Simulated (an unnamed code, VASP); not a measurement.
# One calculation of WS2, two programs

The input INCAR:

```
  ALGO = Normal
  EDIFF = 1E-6
  ENCUT = 520
  GGA = PS
  ISIF = 2
  ISMEAR = 0
  IVDW = 12
  LASPH = T
  LCHARG = F
  LREAL = F
  LWAVE = F
  NBANDS = 20
  NELM = 80
  PREC = Accurate
  SIGMA = 0.05
```

KPOINTS

```
k-points
0
Gamma
  12 12 2
```

The input POSCAR:

```
WS2
1.0
    3.1835163552      0.0000000000      0.0000000000
   -1.5917581776      2.7570060369      0.0000000000
    0.0000000000      0.0000000000     16.9505778900
W S
1 2
Direct
    0.3333333333      0.6666666667      0.0000000000
    0.6848022817      0.3696045633      0.9079994900
    0.6666666667      0.3333333333      0.0920005100
```

Input for the unnamed code:

```yaml
crystal:
  lattice:
    - [3.1835163552, 0.0, 0.0]
    - [-1.5917581776, 2.7570060369, 0.0]
    - [0.0, 0.0, 16.95057789]
  atoms:
    - { symbol: W, position: [0.3333333333, 0.6666666667, 0.0] }
    - { symbol: S, position: [0.6848022817, 0.3696045633, 0.90799949] }
    - { symbol: S, position: [0.6666666667, 0.3333333333, 0.09200051] }
basis:
  ecutwfc: 420
kpoints:
  mp_grid: { grid: [12, 12, 2] }
hamiltonian:
  xc: pbesol
  dispersion: d3bj
scf:
  occupations: { method: gaussian, width: 0.05 }
output:
  forces: true
  stress: true
  eigenvalues: true
```

Alike in both runs: task single point; functional PBEsol; dispersion D3(BJ); k mesh 12 × 12 × 2; occupations gaussian, width 0.05 eV; no spin polarisation.

|  | VASP | unnamed code |
| --- | --- | --- |
| version | VASP 6.6.1 | unnamed code |
| potentials or method | VASP PAW PBE potentials, release 64 (W_sv, S) | scalar-relativistic, plane waves, PAW |
| plane-wave cutoff (eV) | 520 | 420 |
| valence electrons in the cell | 26 | 26 |

```csv
,VASP,unnamed code,unnamed code less VASP
gap on the k mesh at the Fermi level (eV),1.78,1.77,-0.006
least direct gap on the mesh (eV),1.78,1.77,-0.004
rms of the force components (eV/Å),0.468,0.468,+0.0003
```

VASP's potentials were made for PBE, not for PBEsol. Atom by atom the forces differ by 0.010 eV/Å (rms over components).

Neither program's run includes spin-orbit coupling.

Run times:

|  | unnamed code | VASP |
| --- | --- | --- |
| wall time | 20 s | not given |
| run on | 1 thread | 1 core |
| processor | Arm Neoverse V1 | Intel Xeon Platinum 8259CL (Skylake/Cascade Lake) |
| launch command | `dft run input.yaml --threads 1 --pin off --max-ram 2560MiB --backend cpu --events-out ev --progress --plain --runs-dir out` | `mpirun -np 1 vasp_std > vasp.out` |

Each run was timed once on a host shared with other jobs, which can slow it. A time includes anything else that the run computed. The unnamed code was a development build.
